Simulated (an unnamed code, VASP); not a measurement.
# One calculation of SnH2, two programs

POSCAR

```
SnH2
1.0
    0.0000000000      2.6545080103      2.6545080103
    2.6545080103      0.0000000000      2.6545080103
    2.6545080103      2.6545080103      0.0000000000
Sn H
1 2
Direct
    0.0000000000      0.0000000000      0.0000000000
    0.2500000000      0.2500000000      0.2500000000
    0.7500000000      0.7500000000      0.7500000000
```

INCAR.step1

```
SYSTEM = SnH2
PREC = Accurate
ENCUT = 400
EDIFF = 1E-5
ISMEAR = -1
SIGMA = 0.02
LREAL = .FALSE.
LASPH = .TRUE.
NELM = 120
ALGO = Normal
ISIF = 2
LWAVE = .TRUE.
LCHARG = .FALSE.
NBANDS = 15
GGA = PE
GGA_COMPAT = .FALSE.
```

INCAR.step2

```
SYSTEM = SnH2
PREC = Accurate
ENCUT = 400
EDIFF = 1E-6
ISMEAR = -1
SIGMA = 0.02
LREAL = .FALSE.
LASPH = .TRUE.
NELM = 120
ALGO = Normal
ISIF = 2
LWAVE = .FALSE.
LCHARG = .FALSE.
GGA = PE
LHFCALC = .TRUE.
HFSCREEN = 0.2079
PRECFOCK = Normal
NBANDS = 15
ISTART = 1
GGA_COMPAT = .FALSE.
```

Contents of KPOINTS:

```
Automatic mesh
0
G
  4 4 4
  0 0 0
```

Input for the unnamed code:

```yaml
crystal:
  lattice:
    - [0.0, 2.6545080103, 2.6545080103]
    - [2.6545080103, 0.0, 2.6545080103]
    - [2.6545080103, 2.6545080103, 0.0]
  atoms:
    - { symbol: Sn, position: [0.0, 0.0, 0.0] }
    - { symbol: H, position: [0.25, 0.25, 0.25] }
    - { symbol: H, position: [0.75, 0.75, 0.75] }
kpoints:
  mp_grid: { grid: [4, 4, 4] }
hamiltonian:
  xc: hse06
scf:
  occupations: { method: fermi_dirac, width: 0.02 }
  n_extra_bands: 4
output:
  forces: true
  stress: true
  eigenvalues: true
  write_density: true
  write_potential: true
  elf: true
  volumetric_format: npy
```

Alike in both runs: task single point; functional HSE06; k mesh 4 × 4 × 4; occupations fermi-dirac, width 0.02 eV; no spin polarisation.

|  | VASP | unnamed code |
| --- | --- | --- |
| version | VASP 6.6.1 | unnamed code |
| potentials or method | VASP PAW PBE potentials, release 64 (Sn_d, H) | plane waves, PAW |
| plane-wave cutoff (eV) | 400 | 420 |
| valence electrons in the cell | 16 | 16 |

The unnamed code gave:

- pressure (GPa): -1.4

Q: Which values does VASP return?

A: Pressure (GPa): -1.9.

The unnamed code's warnings: filled band counts differ across k points, stress exchange threshold loose, stress scf threshold loose.

The k mesh is coarse, so the values compare programs but aren't converged.

Run times:

- unnamed code: 11 s of wall time on 4 threads of an Arm Neoverse N1, started by `dft run input.yaml --threads 4 --pin off --max-ram 3686MiB --backend cpu --events-out ev --progress --plain --runs-dir out`.

Each run was timed once on a host shared with other jobs, which can slow it. A time includes anything else that the run computed. The unnamed code was a development build.
